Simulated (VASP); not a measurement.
A run of VASP 6.6.1:

File INCAR:

```
ALGO     = Normal         # electronic algorithm
ANDERSEN_PROB= 0.0          
EDIFF    = 1E-5           # SCF threshold, eV
ENCUT    = 520            # plane-wave cutoff, eV
GGA      = PS             # functional
IBRION   = 0              # ionic algorithm
ISIF     = 2              # what is computed and relaxed
ISMEAR   = -1             # smearing method
ISYM     = 0            
LASPH    = True           # aspherical terms in the spheres
LCHARG   = False          # write CHGCAR
LREAL    = Auto         
LWAVE    = False          # write WAVECAR
MDALGO   = 1            
NBANDS   = 97             # bands
NELM     = 80             # most SCF steps
NELMIN   = 4            
NSW      = 40             # ionic steps
POTIM    = 1.0            # step
PREC     = Accurate       # precision mode
RANDOM_SEED= 774412 0 0   
SIGMA    = 0.1            # smearing width, eV
TEBEG    = 1800.0       
TEEND    = 1800.0
```

File KPOINTS:

```
k-points
0
Gamma
  1 1 1
```

The input POSCAR:

```
Ba16O
1.0
   10.0400000000      0.0000000000      0.0000000000
    0.0000000000     10.0400000000      0.0000000000
    0.0000000000      0.0000000000     10.0400000000
Ba O
16 1
Direct
    0.0319721600      0.0000036400     -0.0036187000
    0.4678961700      0.0000049000     -0.0035831100
   -0.0009162500      0.5000102900      0.0038558100
   -0.0094657000      0.0000024200      0.4864108200
    0.2499369500      0.2596303000      0.2641550400
    0.5007450900      0.5000113400      0.0038569700
    0.5093026700      0.0000020000      0.4864069800
    0.7498940800      0.2551705100      0.2506817000
   -0.0051128300      0.5000099500      0.4998619500
    0.2499364100      0.7403802700      0.2641587200
    0.2499130800      0.2183092100      0.7541517900
    0.5049383000      0.5000094300      0.4998688600
    0.7498948000      0.7448420600      0.2506785300
    0.7498935900      0.2509409000      0.7466110500
    0.2499120900      0.7816999000      0.7541483300
    0.7498918700      0.7490695600      0.7466122200
    0.2498470400      0.0000112200      0.8754190400
```

Potentials or basis: VASP PAW PBE potentials, release 64 (Ba_sv, O).

Launch:

```sh
$ cat potpaw_PBE.64/Ba_sv/POTCAR potpaw_PBE.64/O/POTCAR > POTCAR
$ mpirun -np 1 vasp_gam > vasp.out
```

Hardware: 1 thread of Oxide Virtual Turin-like Processor, on a shared host.

Question: Estimate the wall time of this run.

Answer: Wall time 39 min on 1 thread of Oxide Virtual Turin-like Processor, on a shared host, peak memory 1.1 GiB. Counts: scf iterations 172, k points 1, ion steps 40.
